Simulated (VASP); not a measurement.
# Re (P6_3/mmc) in VASP: notebook, part 2 of 2

VASP 6.6.1. The steps go on from the part before.

## 3. Electric field gradients, LDA (equal xx and yy strain of +3 %)

The input, INCAR:

```
SYSTEM = Re
  PREC = Accurate
  ENCUT = 520
  EDIFF = 1E-8
  ISMEAR = -1
  SIGMA = 0.05
  LREAL = .FALSE.
  LASPH = .TRUE.
  NELM = 120
  ALGO = Normal
  ISIF = 2
  LWAVE = .FALSE.
  LCHARG = .FALSE.
  LEFG = .TRUE.
  NBANDS = 14
  GGA_COMPAT = .FALSE.
```

The input, KPOINTS:

```
regular mesh
0
G
  14 14 8
  0 0 0
```

The input, POSCAR:

```
Re
1.0
    2.6809881046      0.0000000000      0.0000000000
   -1.3404940523      2.3218038058      0.0000000000
    0.0000000000      0.0000000000      4.1620000000
Re
2
Direct
    0.3333333333      0.6666666667      0.2500000000
    0.6666666667      0.3333333333      0.7500000000
```

Potentials or basis: VASP PAW LDA potentials, release 64 (Re).

On the command line:

```console
$ cat potpaw_LDA.64/Re/POTCAR > POTCAR
$ mpirun -np 1 vasp_std > vasp.out
```

OUTCAR:

```text
SYSTEM = Re
   PREC = Accurate
   ENCUT = 520
   EDIFF = 1E-8
   ISMEAR = -1
   LREAL = .FALSE.
   LASPH = .TRUE.
   NELM = 120
   ISIF = 2

 ion  position               nearest neighbor table
   1  0.333  0.667  0.250-   2 2.59   2 2.59   2 2.59   2 2.59   2 2.59   2 2.59
   2  0.667  0.333  0.750-   1 2.59   1 2.59   1 2.59   1 2.59   1 2.59   1 2.59

  LATTYP: Found a hexagonal cell.
 ALAT       =     2.6809881046
 C/A-ratio  =     1.5524127067

  Lattice vectors:

 A1 = (   2.6809881046,   0.0000000000,   0.0000000000)
 A2 = (  -1.3404940523,   2.3218038058,   0.0000000000)
 A3 = (   0.0000000000,   0.0000000000,   4.1620000000)

Analysis of symmetry for initial positions (statically):
=====================================================================
 Subroutine PRICEL returns:
 Original cell was already a primitive cell.

 Routine SETGRP: Setting up the symmetry group for a
 hexagonal supercell.

 Subroutine GETGRP returns: Found 24 space group operations
 (whereof 12 operations were pure point group operations)
[... 598 lines left out ...]
     2.680988105  0.000000000  0.000000000     0.372996806  0.215349806  0.000000000
    -1.340494052  2.321803806  0.000000000     0.000000000  0.430699613  0.000000000
     0.000000000  0.000000000  4.162000000     0.000000000  0.000000000  0.240269101

 POSITION                                       TOTAL-FORCE (eV/Angst)
 -----------------------------------------------------------------------------------
     -0.00000      1.54787      1.04050         0.000000     -0.000000      0.000000
      1.34049      0.77393      3.12150        -0.000000      0.000000      0.000000
 -----------------------------------------------------------------------------------
    total drift:                               -0.000000      0.000000     -0.000000

  FREE ENERGIE OF THE ION-ELECTRON SYSTEM (eV)
  ---------------------------------------------------
  free  energy   TOTEN  =       -27.0359397159 eV

  energy  without entropy=      -27.0207648028  energy(sigma->0) =      -27.02835226

 Electric field gradients (V/A^2)
---------------------------------------------------------------------
 ion       V_xx      V_yy      V_zz      V_xy      V_xz      V_yz
---------------------------------------------------------------------
   1      83.674    83.675  -167.349     0.000     0.000    -0.000
   2      83.674    83.675  -167.349     0.000    -0.000     0.000
---------------------------------------------------------------------

 Electric field gradients after diagonalization (V/A^2)
 (convention: |V_zz| > |V_xx| > |V_yy|)
----------------------------------------------------------------------
 ion       V_xx      V_yy      V_zz     asymmetry (V_yy - V_xx)/ V_zz
----------------------------------------------------------------------
   1      83.675    83.674  -167.349       0.000
   2      83.675    83.674  -167.349       0.000
----------------------------------------------------------------------

           NMR quadrupolar parameters

 Cq : quadrupolar parameter    Cq=e*Q*V_zz/h
 eta: asymmetry parameters     (V_yy - V_xx)/ V_zz
 Q  : nuclear electric quadrupole moment in mb (millibarn)
----------------------------------------------------------------------
 ion       Cq(MHz)       eta       Q (mb)
----------------------------------------------------------------------
   1      -0.405       0.000       1.000
   2      -0.405       0.000       1.000
----------------------------------------------------------------------
```

OSZICAR:

```text
N       E                     dE             d eps       ncg     rms          rms(c)
DAV:   1     0.826210434830E+02    0.82621E+02   -0.62237E+03  4136   0.105E+03
DAV:   2    -0.223742911680E+02   -0.10500E+03   -0.87098E+02  5134   0.343E+02
DAV:   3    -0.282262889997E+02   -0.58520E+01   -0.52305E+01  5720   0.109E+02
DAV:   4    -0.282959864161E+02   -0.69697E-01   -0.69525E-01  4694   0.724E+00
DAV:   5    -0.282964227879E+02   -0.43637E-03   -0.43626E-03  5656   0.977E-01    0.538E+01
DAV:   6    -0.273961871513E+02    0.90024E+00   -0.48316E-01  5752   0.110E+01    0.262E+01
DAV:   7    -0.270430959950E+02    0.35309E+00   -0.44816E-01  5742   0.101E+01    0.707E-01
DAV:   8    -0.270371183049E+02    0.59777E-02   -0.41378E-03  5280   0.541E-01    0.233E-01
DAV:   9    -0.270359299128E+02    0.11884E-02   -0.79090E-04  5160   0.287E-01    0.336E-02
DAV:  10    -0.270359425947E+02   -0.12682E-04   -0.52092E-05  5562   0.633E-02    0.259E-02
DAV:  11    -0.270359397996E+02    0.27951E-05   -0.97927E-07  5552   0.187E-02    0.264E-03
DAV:  12    -0.270359397158E+02    0.83878E-07   -0.52211E-08  5080   0.373E-03    0.121E-03
DAV:  13    -0.270359397159E+02   -0.94587E-10   -0.10475E-09  2652   0.862E-04
   1 F= -.27035940E+02 E0= -.27028352E+02  d E =-.151749E-01
```

Wall time 32 s (1 thread of Intel Xeon 8481C, shared host); peak memory 0.16 GiB.

Results:

```
Free energy                             : -27.0359 eV
Pressure                                : 55.1 GPa
Band gap on the k mesh                  : zero (bands 7 and 8 overlap by 4.06 eV)
Largest electric field gradient by atom : Re -167.3 V/Å²
```

Stress tensor (GPa, compression positive):
```
46.85  0.00  0.00
 0.00 46.85  0.00
 0.00  0.00 71.56
```

Levels at points of the mesh, in eV from the Fermi level:
```csv
k point,band 3,band 4,band 5,band 6,band 7,band 8,band 9,band 10,band 11,band 12
"(0.00, 0.00, 0.00)",-2.04,-2.04,-1.36,-0.87,-0.87,-0.23,-0.23,1.68,3.97,3.97
"(0.50, 0.00, 0.00)",-6.10,-2.74,-1.76,-1.11,-0.29,4.41,5.21,5.64,7.26,8.35
"(0.00, 0.00, 0.50)",-2.41,-2.41,-2.31,-2.31,-2.31,-2.31,3.13,3.13,3.13,3.13
"(0.50, 0.00, 0.50)",-4.69,-4.69,0.25,0.25,1.38,1.38,4.88,4.88,5.78,5.78
```

Electric field gradients, principal values (V/Å²):
```tsv
atom	least	middle	greatest (by size)
1 Re	83.674	83.675	-167.349
2 Re	83.674	83.675	-167.349
```

Caveat: the cell differs from its parent crystal (equal xx and yy strain of +3 %); the stress differs along the axes, from 47 to 72 GPa; without QUAD_EFG the Cq values of the log hold for a quadrupole moment of 1 mb, not for the nuclei; spin-orbit coupling is left out, which moves the levels of the heavy elements.

## 4. Electric field gradients, LDA (zz strain of -2 %)

The input, INCAR:

```
SYSTEM = Re
ALGO = Normal ; EDIFF = 1E-8
ENCUT = 520 ; GGA = CA
GGA_COMPAT = .FALSE. ; ISIF = 2
ISMEAR = -1 ; LASPH = .TRUE.
LCHARG = .FALSE. ; LEFG = .TRUE.
LREAL = .FALSE. ; LWAVE = .FALSE.
NBANDS = 14 ; NELM = 120
PREC = Accurate ; SIGMA = 0.05
```

The input, KPOINTS:

```
k-points
0
G
  14 14 8
  0 0 0
```

The input, POSCAR:

```
Re
1.0
    2.6029010724      0.0000000000      0.0000000000
   -1.3014505362      2.2541784522      0.0000000000
    0.0000000000      0.0000000000      4.0787600000
Re
2
Direct
    0.3333333333      0.6666666667      0.2500000000
    0.6666666667      0.3333333333      0.7500000000
```

Potentials or basis: VASP PAW LDA potentials, release 64 (Re).

On the command line:

```console
$ cat potpaw_LDA.64/Re/POTCAR > POTCAR
$ mpirun -np 1 vasp_std > vasp.out
```

OUTCAR:

```text
SYSTEM = Re
   EDIFF = 1E-8
   ENCUT = 520
   GGA = CA
   ISIF = 2
   ISMEAR = -1
   LASPH = .TRUE.
   LREAL = .FALSE.
   NELM = 120
   PREC = Accurate

 ion  position               nearest neighbor table
   1  0.333  0.667  0.250-   2 2.53   2 2.53   2 2.53   2 2.53   2 2.53   2 2.53
   2  0.667  0.333  0.750-   1 2.53   1 2.53   1 2.53   1 2.53   1 2.53   1 2.53

  LATTYP: Found a hexagonal cell.
 ALAT       =     2.6029010724
 C/A-ratio  =     1.5670053861

  Lattice vectors:

 A1 = (   2.6029010724,   0.0000000000,   0.0000000000)
 A2 = (  -1.3014505362,   2.2541784522,   0.0000000000)
[... 623 lines left out ...]
  free  energy   TOTEN  =       -26.0407564618 eV

  energy  without entropy=      -26.0280917030  energy(sigma->0) =      -26.03442408

 Electric field gradients (V/A^2)
---------------------------------------------------------------------
 ion       V_xx      V_yy      V_zz      V_xy      V_xz      V_yz
---------------------------------------------------------------------
   1      74.926    74.926  -149.853     0.000     0.000    -0.000
   2      74.926    74.926  -149.853     0.000    -0.000     0.000
---------------------------------------------------------------------

 Electric field gradients after diagonalization (V/A^2)
 (convention: |V_zz| > |V_xx| > |V_yy|)
----------------------------------------------------------------------
 ion       V_xx      V_yy      V_zz     asymmetry (V_yy - V_xx)/ V_zz
----------------------------------------------------------------------
   1      74.927    74.926  -149.853       0.000
   2      74.927    74.926  -149.853       0.000
----------------------------------------------------------------------

           NMR quadrupolar parameters

 Cq : quadrupolar parameter    Cq=e*Q*V_zz/h
 eta: asymmetry parameters     (V_yy - V_xx)/ V_zz
 Q  : nuclear electric quadrupole moment in mb (millibarn)
----------------------------------------------------------------------
 ion       Cq(MHz)       eta       Q (mb)
----------------------------------------------------------------------
   1      -0.362       0.000       1.000
   2      -0.362       0.000       1.000
----------------------------------------------------------------------
```

stdout:

```text
POSCAR found type information on POSCAR Re
 POSCAR found :  1 types and       2 ions
 scaLAPACK will be used
 LDA part: xc-table for (Slater(with rela. corr.)+CA(PZ))
 , standard interpolation
 POSCAR, INCAR and KPOINTS ok, starting setup
 FFT: planning ... GRIDC
 FFT: planning ... GRID_SOFT
 FFT: planning ... GRID
 WAVECAR not read
 entering main loop
ion   1

ion   2
```

Run time: 40 s. Hardware: 1 thread of Intel Xeon 8481C, shared host; peak memory 0.15 GiB.

What came out:

```yaml
Free_energy: -26.0408 eV
Pressure: 113.7 GPa
Band_gap_on_the_k_mesh: zero (bands 7 and 8 overlap by 4.62 eV)
Largest_electric_field_gradient_by_atom: Re -149.9 V/Å²
```

Stress tensor (GPa, compression positive):
```
105.75   0.00   0.00
  0.00 105.75   0.00
  0.00   0.00 129.49
```

Levels at points of the mesh, in eV from the Fermi level:
| k point | band 4 | band 5 | band 6 | band 7 | band 8 | band 9 | band 10 | band 11 |
| --- | --- | --- | --- | --- | --- | --- | --- | --- |
| (0.00, 0.00, 0.00) | -2.34 | -1.75 | -1.05 | -1.05 | -0.22 | -0.22 | 1.91 | 4.35 |
| (0.50, 0.00, 0.00) | -3.04 | -1.65 | -1.29 | -0.40 | 5.02 | 5.91 | 6.23 | 8.16 |
| (0.00, 0.00, 0.50) | -2.70 | -2.60 | -2.60 | -2.60 | -2.60 | 3.44 | 3.44 | 3.44 |
| (0.50, 0.00, 0.50) | -5.34 | 0.26 | 0.26 | 1.67 | 1.67 | 5.54 | 5.54 | 6.44 |

Electric field gradients, principal values (V/Å²):
| atom | least | middle | greatest (by size) |
| --- | --- | --- | --- |
| 1 Re | 74.926 | 74.927 | -149.853 |
| 2 Re | 74.926 | 74.927 | -149.853 |

Caveat: the cell differs from its parent crystal (zz strain of -2 %); the stress differs along the axes, from 106 to 129 GPa; without QUAD_EFG the Cq values of the log hold for a quadrupole moment of 1 mb, not for the nuclei; spin-orbit coupling is left out, which moves the levels of the heavy elements.

## 5. The runs side by side

```csv
cell,gap on the mesh (eV),pressure (GPa)
"a = 2.603, b = 2.603, c = 4.287 Å, angles 90.0, 90.0, 120.0°, 2 atoms",none,74.7
"a = 2.681, b = 2.681, c = 4.162 Å, angles 90.0, 90.0, 120.0°, 2 atoms",none,55.1
"a = 2.603, b = 2.603, c = 4.079 Å, angles 90.0, 90.0, 120.0°, 2 atoms",none,113.7
```

Alike in all rows: task electric field gradients; level LDA; potentials or basis VASP PAW LDA potentials, release 64 (Re); no spin polarisation; k mesh 14 × 14 × 8; cutoff (eV) 520; smearing fermi-dirac 0.05 eV.

Caveats: spin-orbit coupling is left out, which moves the levels of the heavy elements; the stress differs along the axes, from 64 to 80 GPa (at least some runs); the stress differs along the axes, from 47 to 72 GPa (at least some runs); the stress differs along the axes, from 106 to 129 GPa (at least some runs).

Absolute energies hang on the potentials; compare differences alone.
